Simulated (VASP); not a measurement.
# HfB (C2/m) in VASP: single point with PBEsol

Aim: the single point of HfB with PBEsol.

Program: VASP 6.6.1. These are calculated values, not measurements. Logs are shortened: lines on timing, memory, paths and dates and some standing lists are left out, and cuts for length are marked.

**1. The cell of the first run**

Symmetry: C2/m, No. 12, monoclinic system. The conventional cell has a = 5.626 Å, b = 3.386 Å, c = 3.386 Å, α = 90.00°, β = 121.68°, γ = 90.00°. Hf (site symmetry 2/m) has 6 B at 2.39 to 2.40 Å within 3.2 Å. Within 3.2 Å of B (site symmetry 2/m) lie 6 Hf at 2.39 to 2.40 Å.

**2. Single point, PBEsol (shear of c along a, cell held: +9.0 %)**

File INCAR:

```
  PREC = Accurate
  ENCUT = 520
  EDIFF = 1E-6
  ISMEAR = 0
  SIGMA = 0.1
  LREAL = F
  LASPH = T
  NELM = 60
  ALGO = Normal
  ISIF = 2
  LWAVE = F
  LCHARG = F
  GGA = PS
  NBANDS = 21
```

File KPOINTS:

```
regular mesh
0
Gamma
  16 16 12
```

File POSCAR:

```
HfB
1.0
    2.3939476943      2.3939476943      0.0000000000
   -2.3939476943      2.3939476943      0.0000000000
    0.3046997967      0.3046997967      4.7878953885
Hf B
2 2
Direct
    0.5000000000      0.5000000000      0.0000000000
    0.0000000000      0.0000000000      0.5000000000
    0.0000000000      0.0000000000      0.0000000000
    0.5000000000      0.5000000000      0.5000000000
```

Potentials or basis: VASP PAW PBE potentials, release 64 (Hf_pv, B).

Started as:

```console
> cat potpaw_PBE.64/Hf_pv/POTCAR potpaw_PBE.64/B/POTCAR > POTCAR
> mpirun -np 1 vasp_std > vasp.out
```

OUTCAR:

```text
PREC = Accurate
   ENCUT = 520
   EDIFF = 1E-6
   ISMEAR = 0
   LREAL = F
   LASPH = T
   NELM = 60
   ISIF = 2
   GGA = PS

 ion  position               nearest neighbor table
   1  0.500  0.500  0.000-   3 2.39   3 2.39   3 2.39   3 2.39   4 2.40   4 2.40   2 3.28   2 3.28
                             2 3.28   2 3.28   2 3.50   2 3.50   2 3.50   2 3.50
   2  0.000  0.000  0.500-   4 2.39   4 2.39   4 2.39   4 2.39   3 2.40   3 2.40   1 3.28   1 3.28
                             1 3.28   1 3.28   1 3.50   1 3.50   1 3.50   1 3.50
   3  0.000  0.000  0.000-   1 2.39   1 2.39   1 2.39   1 2.39   2 2.40   2 2.40
   4  0.500  0.500  0.500-   2 2.39   2 2.39   2 2.39   2 2.39   1 2.40   1 2.40

  LATTYP: Found a simple monoclinic cell.
 ALAT       =     3.3855532969
 B/A-ratio  =     1.0000000000
 C/A-ratio  =     1.4199295757
 COS(beta)  =    -0.0896376995

  Lattice vectors:

 A1 = (   2.3939476943,   2.3939476943,   0.0000000000)
 A2 = (   2.3939476943,  -2.3939476943,   0.0000000000)
 A3 = (  -0.3046997967,  -0.3046997967,  -4.7878953885)

Analysis of symmetry for initial positions (statically):
=====================================================================
 Subroutine PRICEL returns following result:

  LATTYP: Found a base centered monoclinic cell.
 ALAT       =     5.6261759488
 B/A-ratio  =     0.6017503412
 C/A-ratio  =     0.6017503412
 COS(beta)  =    -0.5251600268

  Lattice vectors:

 A1 = (  -2.2415977959,   0.1523498983,   2.3939476942)
 A2 = (   0.1523498984,  -2.2415977960,   2.3939476942)
 A3 = (   2.3939476943,   2.3939476943,   0.0000000000)

   2 primitive cells build up your supercell.

 Routine SETGRP: Setting up the symmetry group for a
 simple monoclinic supercell.

 Subroutine GETGRP returns: Found  4 space group operations
 (whereof  4 operations were pure point group operations)
 out of a pool of  4 trial point group operations.

The static configuration has the point symmetry C_2h.

Analysis of symmetry for dynamics (positions and initial velocities):
=====================================================================
 Subroutine PRICEL returns following result:

  LATTYP: Found a base centered monoclinic cell.
 ALAT       =     5.6261759488
 B/A-ratio  =     0.6017503412
 C/A-ratio  =     0.6017503412
 COS(beta)  =    -0.5251600268

  Lattice vectors:

 A1 = (  -2.2415977959,   0.1523498983,   2.3939476942)
 A2 = (   0.1523498984,  -2.2415977960,   2.3939476942)
 A3 = (   2.3939476943,   2.3939476943,   0.0000000000)

   2 primitive cells build up your supercell.

 Routine SETGRP: Setting up the symmetry group for a
 simple monoclinic supercell.

 Subroutine GETGRP returns: Found  4 space group operations
 (whereof  4 operations were pure point group operations)
 out of a pool of  4 trial point group operations.

The dynamic configuration has the point symmetry C_2h.

 Subroutine INISYM returns: Found  4 space group operations
 (whereof  4 operations are pure point group operations),
 and found     2 'primitive' translations

----------------------------------------------------------------------------------------

                                     Primitive cell

  volume of cell :      27.4394

  direct lattice vectors                    reciprocal lattice vectors
    -2.241597796  0.152349898  2.393947694    -0.208860035  0.208860035  0.208860035
     0.152349898 -2.241597796  2.393947694     0.208860035 -0.208860035  0.208860035
     2.393947694  2.393947694  0.000000000     0.208860035  0.208860035  0.182276493

  length of vectors
     3.283132153  3.283132153  3.385553297     0.361756193  0.361756193  0.347087523

  position of ions in fractional coordinates (direct lattice)
     0.500000000  0.500000000  0.500000000
     1.000000000  1.000000000  1.000000000

  ion indices of the primitive-cell ions
   primitive index   ion index
                 1           1
                 2           4

----------------------------------------------------------------------------------------

 KPOINTS: regular mesh

Automatic generation of k-mesh.
 Grid dimensions read from file:
 generate k-points for:   16   16   12

 Generating k-lattice:

  Cartesian coordinates                     Fractional coordinates (reciprocal lattice)
     0.013053752  0.013053752 -0.001661471     0.062500000  0.000000000  0.000000000
    -0.013053752  0.013053752  0.000000000     0.000000000  0.062500000  0.000000000
     0.000000000  0.000000000  0.017405003     0.000000000  0.000000000  0.083333333

  Length of vectors
     0.018535409  0.018460793  0.017405003

  Shift w.r.t. Gamma in fractional coordinates (k-lattice)
     0.000000000  0.000000000  0.000000000

 Subroutine IBZKPT returns following result:
 ===========================================

 Found    882 irreducible k-points:

 Following reciprocal coordinates:
            Coordinates               Weight
  0.000000  0.000000  0.000000      1.000000
  0.062500  0.000000  0.000000      2.000000
  0.125000  0.000000  0.000000      2.000000
  0.187500  0.000000  0.000000      2.000000
  0.250000  0.000000  0.000000      2.000000
  0.312500  0.000000  0.000000      2.000000
[... 16 lines left out ...]
  0.250000  0.125000  0.000000      4.000000
  0.312500  0.125000 -0.000000      4.000000
 [... further k-points ...]
   k-points           NKPTS =    882   k-points in BZ     NKDIM =    882   number of bands    NBANDS=     21
   number of dos      NEDOS =    301   number of ions     NIONS =      4
   total plane-waves  NPLWV =  28224
   dimension x,y,z NGX =    28 NGY =   28 NGZ =   36
   dimension x,y,z NGXF=    56 NGYF=   56 NGZF=   72
   ions per type =               2   2
   NGX,Y,Z   is equivalent  to a cutoff of  13.75, 13.75, 12.45 a.u.
   NGXF,Y,Z  is equivalent  to a cutoff of  27.50, 27.50, 24.90 a.u.
 SYSTEM =  unknown system
   PREC   = accura    normal or accurate (medium, high low for compatibility)
   ISTART =      0    job   : 0-new  1-cont  2-samecut
   ICHARG =      2    charge: 1-file 2-atom 10-const
   ISPIN  =      1    spin polarized calculation?
   LNONCOLLINEAR =      F non collinear calculations
   LSORBIT =      F    spin-orbit coupling
   LASPH  =      T    aspherical Exc in radial PAW
   ENCUT  =  520.0 eV  38.22 Ry    6.18 a.u.   6.29  6.29  8.94*2*pi/ulx,y,z
   NELM   =     60;   NELMIN=  2; NELMDL= -5     # of ELM steps
   EDIFF  = 0.1E-05   stopping-criterion for ELM
   LREAL  =      F    real-space projection
   EDIFFG = 0.1E-04   stopping-criterion for IOM
   NSW    =      0    number of steps for IOM
   IBRION =     -1    ionic relax: 0-MD 1-quasi-New 2-CG
   NFREE  =      0    steps in history (QN), initial steepest desc. (CG)
   ISIF   =      2    stress and relaxation
   ISYM   =      2    0-nonsym 1-usesym 2-fastsym
   POTIM  = 0.5000    time-step for ionic-motion
   TEBEG  =    0.0;   TEEND  =   0.0 temperature during run
   PSTRESS=    0.0 pullay stress
   NELECT =      26.0000    total number of electrons
   NUPDOWN=      -1.0000    fix difference up-down
   EMIN   =  10.00;   EMAX   =-10.00  energy-range for DOS
   EFERMI =   0.00;   METHOD = LEGACY
   ISMEAR =     0;   SIGMA  =   0.10  broadening in eV -4-tet -1-fermi 0-gaus
   EFERMI_NEDOS =   21; number of points for ismear=-14 and -15
   IALGO  =     38    algorithm
   IMIX   =      4    mixing-type and parameters
     AMIX     =   0.40;   BMIX     =  1.00
     AMIX_MAG =   1.60;   BMIX_MAG =  1.00
  volume/ion in A,a.u.               =      13.72        92.58
  Fermi-wavevector in a.u.,A,eV,Ry     =   1.276237  2.411738 22.160905  1.628781
  Thomas-Fermi vector in A             =   2.408904
   LORBIT       =      0    0 simple, 1 ext, 2 COOP (PROOUT), +10 PAW based schemes
   GGA     = PS    functional components
   LHFCALC =     F    Hartree Fock is set to
   AEXX    =    0.0000 exact exchange contribution
   IVDW    =     0    specifies the selected vdW correction
   LEPSILON=     F    determine dielectric tensor
   LRPA    =     F    only Hartree local field effects (RPA)
 non-spin polarized calculation
 Gauss-broadening in eV      SIGMA  =   0.10
  energy-cutoff  :      520.00
  volume of cell :       54.88
 maximum number of plane-waves:      1502
 NGX is ok and might be reduce to    28
   NGX = 13   NGY = 13   NGZ = 17

 number of electron      26.0000002 magnetization

 Free energy of the ion-electron system (eV)
  ---------------------------------------------------
  ext. energy  EPLUGINS =         0.00000000
  ---------------------------------------------------
  free energy    TOTEN  =       -36.74392786 eV

  energy without entropy =      -36.73262872  energy(sigma->0) =      -36.73827829

 E-fermi :   4.4047     XC(G=0): -11.9040

 val. band max:        4.4039166473   @ k =   0.3750   0.0625   0.2500
 cond. band min:       4.4066651031   @ k =  -0.2500   0.0625   0.0833
 fundamental gap:      0.0027484557
 Fermi energy:         4.4047031346

 k-point     1 :       0.0000    0.0000    0.0000
  band No.  band energies     occupation
      1     -24.9578      2.00000
      2     -24.6620      2.00000
      3     -24.6444      2.00000
      4     -24.5332      2.00000
      5     -24.4748      2.00000
      6     -24.4289      2.00000
[... 13 lines left out ...]
     20       8.3945      0.00000
     21       9.7289      0.00000

 k-point     2 :       0.0625    0.0000    0.0000
  band No.  band energies     occupation
      1     -24.9524      2.00000
      2     -24.6589      2.00000
      3     -24.6529      2.00000
      4     -24.5405      2.00000
      5     -24.4753      2.00000
      6     -24.4374      2.00000
[... 13 lines left out ...]
     20       9.2608      0.00000
     21      10.0323      0.00000

 k-point     3 :       0.1250    0.0000    0.0000
  band No.  band energies     occupation
      1     -24.9367      2.00000
      2     -24.6770      2.00000
      3     -24.6501      2.00000
      4     -24.5635      2.00000
      5     -24.4770      2.00000
      6     -24.4600      2.00000
[... 13 lines left out ...]
     20      10.4668      0.00000
     21      10.6531      0.00000

 k-point     4 :       0.1875    0.0000    0.0000
  band No.  band energies     occupation
      1     -24.9116      2.00000
      2     -24.7121      2.00000
      3     -24.6363      2.00000
      4     -24.6031      2.00000
      5     -24.4905      2.00000
      6     -24.4803      2.00000
[... 13 lines left out ...]
     20      10.7416      0.00000
     21      11.1757      0.00000

 k-point     5 :       0.2500    0.0000    0.0000
  band No.  band energies     occupation
      1     -24.8786      2.00000
      2     -24.7516      2.00000
      3     -24.6558      2.00000
      4     -24.6184      2.00000
      5     -24.5246      2.00000
      6     -24.4856      2.00000
[... 13 lines left out ...]
     20      10.5609      0.00000
     21      11.3126      0.00000

 k-point     6 :       0.3125    0.0000    0.0000
  band No.  band energies     occupation
      1     -24.8417      2.00000
      2     -24.7861      2.00000
      3     -24.7134      2.00000
      4     -24.5980      2.00000
      5     -24.5617      2.00000
      6     -24.4935      2.00000
[... 13 lines left out ...]
     20      11.0685      0.00000
     21      11.3638      0.00000

 k-point     7 :       0.3750    0.0000    0.0000
  band No.  band energies     occupation
      1     -24.8282      2.00000
      2     -24.7832      2.00000
      3     -24.7665      2.00000
      4     -24.6025      2.00000
      5     -24.5765      2.00000
      6     -24.5044      2.00000
[... 13 lines left out ...]
     20      11.2931      0.00000
     21      11.4766      0.00000
[... 291 lines left out ...]
      1     -24.9311      2.00000
      2     -24.6925      2.00000
      3     -24.6410      2.00000
      4     -24.5451      2.00000
      5     -24.5238      2.00000
      6     -24.4474      2.00000
[... 13 lines left out ...]
     20      10.5466      0.00000
     21      10.8126      0.00000

 k-point    21 :       0.1250    0.1250    0.0000
  band No.  band energies     occupation
      1     -24.9169      2.00000
      2     -24.6939      2.00000
      3     -24.6550      2.00000
      4     -24.5684      2.00000
      5     -24.5292      2.00000
      6     -24.4638      2.00000
[... 13 lines left out ...]
     20      10.4994      0.00000
     21      10.8197      0.00000

 k-point    22 :       0.1875    0.1250    0.0000
  band No.  band energies     occupation
      1     -24.8943      2.00000
      2     -24.7161      2.00000
      3     -24.6540      2.00000
      4     -24.6090      2.00000
      5     -24.5405      2.00000
      6     -24.4819      2.00000
[... 13 lines left out ...]
     20      10.5302      0.00000
     21      10.7354      0.00000

 k-point    23 :       0.2500    0.1250    0.0000
  band No.  band energies     occupation
      1     -24.8652      2.00000
      2     -24.7521      2.00000
      3     -24.6626      2.00000
      4     -24.6394      2.00000
      5     -24.5594      2.00000
      6     -24.4971      2.00000
[... 13 lines left out ...]
     20      10.4656      0.00000
     21      11.0259      0.00000

 k-point    24 :       0.3125    0.1250   -0.0000
  band No.  band energies     occupation
      1     -24.8356      2.00000
      2     -24.7827      2.00000
      3     -24.7203      2.00000
      4     -24.6199      2.00000
      5     -24.5857      2.00000
      6     -24.5103      2.00000
[... 13 lines left out ...]
     20      11.0276      0.00000
     21      11.2276      0.00000

 [... further k-points ...]
[... 5 lines left out ...]
  --------------------------------------------------------------------------------------
  -------------------------------------------------------------------------------------
  Total        0.1618902      0.1618902      0.0457542     -0.2160408     -1.1764076     -1.1764076
  in kB        4.7263646      4.7263646      1.3357886     -6.3072853    -34.3450720    -34.3450720
  external PRESSURE =       3.5961726 kB  Pullay stress =       0.0000000 kB

 VOLUME and BASIS-vectors are now :
 -----------------------------------------------------------------------------
  energy-cutoff  :      520.00
  volume of cell :       54.88
      direct lattice vectors                 reciprocal lattice vectors
     2.393947694  2.393947694  0.000000000     0.208860035  0.208860035 -0.026583543
    -2.393947694  2.393947694  0.000000000    -0.208860035  0.208860035  0.000000000
     0.304699797  0.304699797  4.787895388     0.000000000  0.000000000  0.208860035

 POSITION                                       TOTAL-FORCE (eV/Angst)
 -----------------------------------------------------------------------------------
      0.00000      2.39395      0.00000        -0.000000      0.000000     -0.000000
      0.15235      0.15235      2.39395         0.000000     -0.000000     -0.000000
      0.00000      0.00000      0.00000        -0.000000      0.000000     -0.000000
      0.15235      2.54630      2.39395        -0.000000      0.000000      0.000000
 -----------------------------------------------------------------------------------
    total drift:                               -0.000000      0.000000     -0.000000

  FREE ENERGIE OF THE ION-ELECTRON SYSTEM (eV)
  ---------------------------------------------------
  free  energy   TOTEN  =       -36.7439278646 eV

  energy  without entropy=      -36.7326287250  energy(sigma->0) =      -36.73827829
```

Wall time 9 min (1 thread of Intel Xeon Platinum 8488C (Sapphire Rapids), shared host); peak memory 0.9 GiB.

Results:

| Quantity | Value |
| --- | --- |
| Free energy | -36.7439 eV |
| Pressure | 0.4 GPa |
| Band gap on the k mesh | zero (band 13 reaches 6.38 eV, above the bottom of band 14 at 3.10 eV) |

Levels at points of the mesh, in eV from the Fermi level:
```tsv
k point	band 9	band 10	band 11	band 12	band 13	band 14	band 15	band 16	band 17	band 18
(0.00, 0.00, 0.00)	-1.29	-0.94	1.36	1.89	1.98	2.05	2.58	3.26	3.66	3.79
(0.50, 0.00, 0.00)	-2.92	-2.92	-1.10	-1.10	-0.82	-0.82	4.13	4.13	5.98	5.98
(0.00, 0.50, 0.00)	-2.84	-2.84	-1.18	-1.18	-0.82	-0.82	4.08	4.08	5.99	5.99
(0.50, 0.50, 0.00)	-1.24	-1.24	-0.97	-0.97	1.59	1.59	2.40	2.40	5.42	5.42
(0.00, 0.00, 0.50)	-1.68	-1.68	0.17	0.17	1.35	1.35	1.47	1.47	4.50	4.50
(0.50, 0.00, 0.50)	-4.67	-4.05	-1.84	-1.39	-1.11	-0.60	5.14	5.52	5.57	6.31
(0.00, 0.50, 0.50)	-4.42	-4.42	-1.62	-1.62	-0.79	-0.79	4.92	4.92	5.93	5.93
(0.50, 0.50, 0.50)	-1.44	-1.44	-1.37	-1.37	-1.31	-1.31	4.82	4.82	4.94	4.94
```

Caveat: the cell differs from its parent crystal (shear of c along a, cell held: +9.0 %); the PAW data sets were made with another functional, which shifts forces and pressure a little; spin-orbit coupling is left out, which moves the levels of the heavy elements.
